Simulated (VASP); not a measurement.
# B (R-3m) in VASP: a series of runs

The runs below take B through single point, with PBE0, HSE06.

All numbers are computed with VASP 6.6.1; they aren't measurements. Logs are shortened: lines on timing, memory, paths and dates and some standing lists are left out, and cuts for length are marked.

### 1 The cell of the first run

It takes space group R-3m (No. 166, trigonal). The conventional cell has a = 4.899 Å, b = 4.899 Å, c = 12.514 Å, α = 90.00°, β = 90.00°, γ = 120.00°. Within 2.2 Å of B (site symmetry m) lie 6 B at 1.67 to 1.80 Å. B (site symmetry m) has 7 B at 1.77 to 2.01 Å within 2.4 Å.

### 2 Single point, PBE0

File POSCAR:

```
B
1.0
    2.4494057263      1.4141650555      4.1712016533
   -2.4494057263      1.4141650555      4.1712016533
    0.0000000000     -2.8283301109      4.1712016533
B
12
Direct
    0.0098644462      0.6544314414      0.0098644462
    0.0098644462      0.0098644462      0.6544314414
    0.6544314414      0.0098644462      0.0098644462
    0.3455685586      0.9901355538      0.9901355538
    0.9901355538      0.3455685586      0.9901355538
    0.9901355538      0.9901355538      0.3455685586
    0.2204984653      0.6317585049      0.2204984653
    0.2204984653      0.2204984653      0.6317585049
    0.6317585049      0.2204984653      0.2204984653
    0.3682414951      0.7795015347      0.7795015347
    0.7795015347      0.3682414951      0.7795015347
    0.7795015347      0.7795015347      0.3682414951
```

File INCAR.step1:

```
ALGO = Normal
EDIFF = 1E-5
ENCUT = 520
GGA = PE
ISIF = 2
ISMEAR = 0
KPAR = 4
LASPH = True
LCHARG = False
LREAL = False
LWAVE = True
NBANDS = 30
NELM = 60
PREC = Accurate
SIGMA = 0.01
```

File INCAR.step2:

```
AEXX = 0.25
ALGO = Normal
EDIFF = 1E-6
ENCUT = 520
GGA = PE
ISIF = 2
ISMEAR = 0
ISTART = 1
KPAR = 4
LASPH = True
LCHARG = False
LHFCALC = True
LREAL = False
LWAVE = False
NBANDS = 30
NELM = 60
PREC = Accurate
PRECFOCK = Fast
SIGMA = 0.01
```

File KPOINTS:

```
k-points
0
Gamma
  4 4 4
```

Potentials or basis: VASP PAW PBE potentials, release 64 (B).

The run is started by

```
$ cat potpaw_PBE.64/B/POTCAR > POTCAR
$ cp INCAR.step1 INCAR
$ mpirun -np 4 vasp_std > vasp.out
$ cp INCAR.step2 INCAR
$ mpirun -np 4 vasp_std > vasp.out
```

OUTCAR:

```text
AEXX = 0.25
   EDIFF = 1E-6
   ENCUT = 520
   GGA = PE
   ISIF = 2
   ISMEAR = 0
   ISTART = 1
   LASPH = True
   LHFCALC = True
   LREAL = False
   NELM = 60
   PREC = Accurate
   PRECFOCK = Fast

 ion  position               nearest neighbor table
   1  0.010  0.654  0.010-   5 1.67   3 1.74   2 1.74   7 1.79  12 1.80  10 1.80
   2  0.010  0.010  0.654-   6 1.67   3 1.74   1 1.74   8 1.79  10 1.80  11 1.80
   3  0.654  0.010  0.010-   4 1.67   1 1.74   2 1.74   9 1.79  12 1.80  11 1.80
   4  0.346  0.990  0.990-   3 1.67   5 1.74   6 1.74  10 1.79   8 1.80   7 1.80
   5  0.990  0.346  0.990-   1 1.67   4 1.74   6 1.74  11 1.79   8 1.80   9 1.80
   6  0.990  0.990  0.346-   2 1.67   4 1.74   5 1.74  12 1.79   9 1.80   7 1.80
   7  0.220  0.632  0.220-  12 1.77  10 1.77   1 1.79   6 1.80   4 1.80   9 2.01   8 2.01
   8  0.220  0.220  0.632-  10 1.77  11 1.77   2 1.79   4 1.80   5 1.80   7 2.01   9 2.01
   9  0.632  0.220  0.220-  12 1.77  11 1.77   3 1.79   6 1.80   5 1.80   7 2.01   8 2.01
  10  0.368  0.780  0.780-   8 1.77   7 1.77   4 1.79   2 1.80   1 1.80  11 2.01  12 2.01
  11  0.780  0.368  0.780-   8 1.77   9 1.77   5 1.79   2 1.80   3 1.80  10 2.01  12 2.01
  12  0.780  0.780  0.368-   7 1.77   9 1.77   6 1.79   3 1.80   1 1.80  10 2.01  11 2.01

  LATTYP: Found a trigonal (rhomboedric) cell.
 ALAT       =     5.0396799947
 COS(alpha) =     0.5275612284

  Lattice vectors:

 A1 = (   2.4494057263,   1.4141650555,   4.1712016533)
 A2 = (  -2.4494057263,   1.4141650555,   4.1712016533)
 A3 = (   0.0000000000,  -2.8283301109,   4.1712016533)

Analysis of symmetry for initial positions (statically):
=====================================================================
 Subroutine PRICEL returns:
 Original cell was already a primitive cell.

 Routine SETGRP: Setting up the symmetry group for a
 trigonal (rhombohedral) supercell.

 Subroutine GETGRP returns: Found 12 space group operations
 (whereof 12 operations were pure point group operations)
 out of a pool of 12 trial point group operations.

The static configuration has the point symmetry D_3d.

Analysis of symmetry for dynamics (positions and initial velocities):
=====================================================================
 Subroutine PRICEL returns:
 Original cell was already a primitive cell.

 Routine SETGRP: Setting up the symmetry group for a
 trigonal (rhombohedral) supercell.

 Subroutine GETGRP returns: Found 12 space group operations
 (whereof 12 operations were pure point group operations)
 out of a pool of 12 trial point group operations.

The dynamic configuration has the point symmetry D_3d.

 Subroutine INISYM returns: Found 12 space group operations
 (whereof 12 operations are pure point group operations),
 and found     1 'primitive' translations

----------------------------------------------------------------------------------------

                                     Primitive cell

  volume of cell :      86.6909

  direct lattice vectors                    reciprocal lattice vectors
     2.449405726  1.414165056  4.171201653     0.204131147  0.117855173  0.079913023
    -2.449405726  1.414165056  4.171201653    -0.204131147  0.117855173  0.079913023
     0.000000000 -2.828330111  4.171201653     0.000000000 -0.235710345  0.079913023

  length of vectors
     5.039679995  5.039679995  5.039679995     0.248888445  0.248888445  0.248888445

  position of ions in fractional coordinates (direct lattice)
     0.009864446  0.654431441  0.009864446
     0.009864446  0.009864446  0.654431441
     0.654431441  0.009864446  0.009864446
     0.345568559  0.990135554  0.990135554
     0.990135554  0.345568559  0.990135554
     0.990135554  0.990135554  0.345568559
     0.220498465  0.631758505  0.220498465
     0.220498465  0.220498465  0.631758505
     0.631758505  0.220498465  0.220498465
     0.368241495  0.779501535  0.779501535
     0.779501535  0.368241495  0.779501535
     0.779501535  0.779501535  0.368241495

  ion indices of the primitive-cell ions
[... 30 lines left out ...]
     0.062222111  0.062222111  0.062222111

  Shift w.r.t. Gamma in fractional coordinates (k-lattice)
     0.000000000  0.000000000  0.000000000

 Subroutine IBZKPT returns following result:
 ===========================================

 Found     13 irreducible k-points:

 Following reciprocal coordinates:
            Coordinates               Weight
  0.000000  0.000000  0.000000      1.000000
  0.250000  0.000000  0.000000      6.000000
  0.500000  0.000000  0.000000      3.000000
  0.250000  0.250000  0.000000      6.000000
  0.500000  0.250000  0.000000     12.000000
 -0.250000  0.250000  0.000000      6.000000
  0.500000  0.500000  0.000000      3.000000
  0.250000  0.250000  0.250000      2.000000
  0.500000  0.250000  0.250000      6.000000
 -0.250000  0.250000  0.250000      6.000000
  0.500000  0.500000  0.250000      6.000000
 -0.250000  0.500000  0.250000      6.000000
  0.500000  0.500000  0.500000      1.000000
   k-points           NKPTS =     13   k-points in BZ     NKDIM =     64   number of bands    NBANDS=     30
   number of dos      NEDOS =    301   number of ions     NIONS =     12
   total plane-waves  NPLWV =  64000
   dimension x,y,z NGX =    40 NGY =   40 NGZ =   40
   dimension x,y,z NGXF=    80 NGYF=   80 NGZF=   80
   ions per type =              12
   NGX,Y,Z   is equivalent  to a cutoff of  13.19, 13.19, 13.19 a.u.
   NGXF,Y,Z  is equivalent  to a cutoff of  26.39, 26.39, 26.39 a.u.
 SYSTEM =  unknown system
   PREC   = accura    normal or accurate (medium, high low for compatibility)
   ISTART =      1    job   : 0-new  1-cont  2-samecut
   ICHARG =      0    charge: 1-file 2-atom 10-const
   ISPIN  =      1    spin polarized calculation?
   LNONCOLLINEAR =      F non collinear calculations
   LSORBIT =      F    spin-orbit coupling
   LASPH  =      T    aspherical Exc in radial PAW
   ENCUT  =  520.0 eV  38.22 Ry    6.18 a.u.   9.37  9.37  9.37*2*pi/ulx,y,z
   NELM   =     60;   NELMIN=  2; NELMDL=  0     # of ELM steps
   EDIFF  = 0.1E-05   stopping-criterion for ELM
   LREAL  =      F    real-space projection
   EDIFFG = 0.1E-04   stopping-criterion for IOM
   NSW    =      0    number of steps for IOM
   IBRION =     -1    ionic relax: 0-MD 1-quasi-New 2-CG
   NFREE  =      0    steps in history (QN), initial steepest desc. (CG)
   ISIF   =      2    stress and relaxation
   ISYM   =      3    0-nonsym 1-usesym 2-fastsym
   POTIM  = 0.5000    time-step for ionic-motion
   TEBEG  =    0.0;   TEEND  =   0.0 temperature during run
   PSTRESS=    0.0 pullay stress
   NELECT =      36.0000    total number of electrons
   NUPDOWN=      -1.0000    fix difference up-down
   EMIN   =  10.00;   EMAX   =-10.00  energy-range for DOS
   EFERMI =   0.00;   METHOD = LEGACY
   ISMEAR =     0;   SIGMA  =   0.01  broadening in eV -4-tet -1-fermi 0-gaus
   EFERMI_NEDOS =   21; number of points for ismear=-14 and -15
   IALGO  =     38    algorithm
   IMIX   =      1    mixing-type and parameters
     AMIX     =   0.40;   BMIX     =  1.00
     AMIX_MAG =   1.60;   BMIX_MAG =  1.00
  volume/ion in A,a.u.               =       7.22        48.75
  Fermi-wavevector in a.u.,A,eV,Ry     =   1.221381  2.308076 20.296792  1.491772
  Thomas-Fermi vector in A             =   2.356566
   LORBIT       =      0    0 simple, 1 ext, 2 COOP (PROOUT), +10 PAW based schemes
   GGA     = PE    functional components
   LHFCALC =     T    Hartree Fock is set to
   PRECFOCK=fast      Normal, Fast or Accurate (Low or Medium for compatibility)
   ENCUT4O =  -1.0   cutoff for four orbital integrals eV
   NKREDX  =     1    reduce k-point grid by
   NKREDY  =     1    reduce k-point grid by
   NKREDZ  =     1    reduce k-point grid by
   AEXX    =    0.2500 exact exchange contribution
   HFSCREEN=    0.0000 screening length (either q_TF or 0.3 A-1)
   HFSCREENC=   0.0000 screening length for correlation (either q_TF or 0.3 A-1)
   ENCUTFOCK=  -1.0 apply spherical cutoff to Coloumb kernel
   IVDW    =     0    specifies the selected vdW correction
   LEPSILON=     F    determine dielectric tensor
   LRPA    =     F    only Hartree local field effects (RPA)
 non-spin polarized calculation
 Gauss-broadening in eV      SIGMA  =   0.01
  energy-cutoff  :      520.00
  volume of cell :       86.69
 maximum number of plane-waves:      2367
 NGX is ok and might be reduce to    40

 number of electron      36.0000000 magnetization

 Free energy of the ion-electron system (eV)
  ---------------------------------------------------
  ext. energy  EPLUGINS =         0.00000000
  ---------------------------------------------------
  free energy    TOTEN  =       -93.19965315 eV

  energy without entropy =      -93.19965315  energy(sigma->0) =      -93.19965315

 E-fermi :   5.2738     XC(G=0):  -9.1034

 val. band max:        5.1949751454   @ k =   0.5000   0.5000   0.5000
 cond. band min:       7.9913823094   @ k =   0.0000   0.0000   0.0000
 fundamental gap:      2.7964071640
 Fermi energy:         5.2737751219

 k-point     1 :       0.0000    0.0000    0.0000
  band No.  band energies     occupation
      1     -12.9016      2.00000
      2      -6.5941      2.00000
      3      -6.3107      2.00000
      4      -6.3107      2.00000
      5      -4.9490      2.00000
      6      -4.3049      2.00000
[... 418 lines left out ...]
     29      15.1762      0.00000
     30      17.0498      0.00000

------------------------ aborting loop because EDIFF is reached ----------------------------------------

  FORCE on cell =-STRESS in cart. coord.  units (eV):
  Direction    XX          YY          ZZ          XY          YZ          ZX
  --------------------------------------------------------------------------------------
  -------------------------------------------------------------------------------------
  Total       -1.4004889     -1.4004889     -0.8751642      0.0000000     -0.0000000      0.0000000
  in kB      -25.8831412    -25.8831412    -16.1743505      0.0000000     -0.0000000      0.0000000
  external PRESSURE =     -22.6468776 kB  Pullay stress =       0.0000000 kB

 VOLUME and BASIS-vectors are now :
 -----------------------------------------------------------------------------
  energy-cutoff  :      520.00
  volume of cell :       86.69
      direct lattice vectors                 reciprocal lattice vectors
     2.449405726  1.414165056  4.171201653     0.204131147  0.117855173  0.079913023
    -2.449405726  1.414165056  4.171201653    -0.204131147  0.117855173  0.079913023
     0.000000000 -2.828330111  4.171201653     0.000000000 -0.235710345  0.079913023

 POSITION                                       TOTAL-FORCE (eV/Angst)
 -----------------------------------------------------------------------------------
     -1.57881      0.91152      2.81206        -0.002786      0.001608      0.052054
      0.00000     -1.82305      2.81206         0.000000     -0.003217      0.052054
      1.57881      0.91152      2.81206         0.002786      0.001608      0.052054
     -1.57881     -0.91152      9.70155        -0.002786     -0.001608     -0.052054
      1.57881     -0.91152      9.70155         0.002786     -0.001608     -0.052054
      0.00000      1.82305      9.70155         0.000000      0.003217     -0.052054
     -1.00734      0.58159      4.47468         0.004815     -0.002780     -0.012466
      0.00000     -1.16318      4.47468         0.000000      0.005560     -0.012466
      1.00734      0.58159      4.47468        -0.004815     -0.002780     -0.012466
     -1.00734     -0.58159      8.03893         0.004815      0.002780      0.012466
      1.00734     -0.58159      8.03893        -0.004815      0.002780      0.012466
      0.00000      1.16318      8.03893         0.000000     -0.005560      0.012466
 -----------------------------------------------------------------------------------
    total drift:                               -0.000000     -0.000000      0.000000

  FREE ENERGIE OF THE ION-ELECTRON SYSTEM (eV)
  ---------------------------------------------------
  free  energy   TOTEN  =       -93.1996531475 eV

  energy  without entropy=      -93.1996531475  energy(sigma->0) =      -93.19965315
```

Run time: 8.8 min. Hardware: 4 MPI ranks of AMD EPYC 7R13 (Zen 3), shared host; peak memory 0.23 GiB.

Results:

```
Free energy            : -93.1997 eV
Pressure               : -2.3 GPa
Largest force          : 0.052 eV/Å
Band gap on the k mesh : 2.80 eV (least direct gap 3.20 eV)
```

Forces in eV/Å, atoms in the order of the input:
```
B   -0.003  0.002  0.052
B    0.000 -0.003  0.052
B    0.003  0.002  0.052
B   -0.003 -0.002 -0.052
B    0.003 -0.002 -0.052
B    0.000  0.003 -0.052
B    0.005 -0.003 -0.012
B    0.000  0.006 -0.012
B   -0.005 -0.003 -0.012
B    0.005  0.003  0.012
B   -0.005  0.003  0.012
B    0.000 -0.006  0.012
```

Stress tensor (GPa, compression positive):
```
-2.59  0.00  0.00
 0.00 -2.59  0.00
 0.00  0.00 -1.62
```

Caveat: the PAW data sets were made with another functional, which shifts forces and pressure a little. A k mesh can miss the band edges.

(Part 1 of 2 ends here.)
